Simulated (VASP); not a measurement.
As2Se: single point with PBE

As2Se:

```xyz
6
Lattice="-1.9316 1.9316 8.6332 1.9316 -1.9316 8.6332 1.9316 1.9316 -8.6332" Properties=species:S:1:pos:R:3 pbc="T T T"
As    0.0000    1.9316    0.0000
As    1.9316    0.0000    0.0000
As    0.0000    0.0000    2.8392
As    0.0000    0.0000   14.4273
Se    0.0000    0.0000    5.4719
Se    0.0000    0.0000   11.7946
```

The cell was generated, and may not be a known phase.

* Program: VASP 6.6.1
* Task: single point
* Functional: PBE
* Potentials or basis: VASP PAW PBE potentials, release 64 (As, Se)
* Cutoff: 500 eV
* k mesh: 5 × 5 × 5
* Occupations: gaussian, width 0.2 eV
* Spin: no spin polarisation
* Dipole correction: no
* Further INCAR settings: ALGO = Normal; EDIFF = 1e-06; NBANDS = 25

```json
{
 "Pressure": "-0.1 GPa",
 "Largest force": "0.024 eV/Å",
 "Band gap on the k mesh": "zero (bands 16 and 17 overlap by 1.84 eV)"
}
```

Forces in eV/Å, atoms in the order of the input:
```
As   0.000  0.000  0.000
As   0.000  0.000  0.000
As   0.000  0.000 -0.024
As   0.000  0.000  0.024
Se   0.000  0.000  0.010
Se   0.000  0.000 -0.010
```

Stress tensor (GPa, compression positive):
```
-0.15  0.00  0.00
 0.00 -0.15  0.00
 0.00  0.00 -0.01
```

Levels at points of the mesh, in eV from the Fermi level:
```tsv
k point	band 14	band 15	band 16	band 17	band 18	band 19
(0.00, 0.00, 0.00)	-2.53	-1.30	1.35	1.89	2.41	2.86
```

It took 3.1 min on 1 thread of Intel Xeon 8481C, with other jobs on the host, peak memory 0.64 GiB.
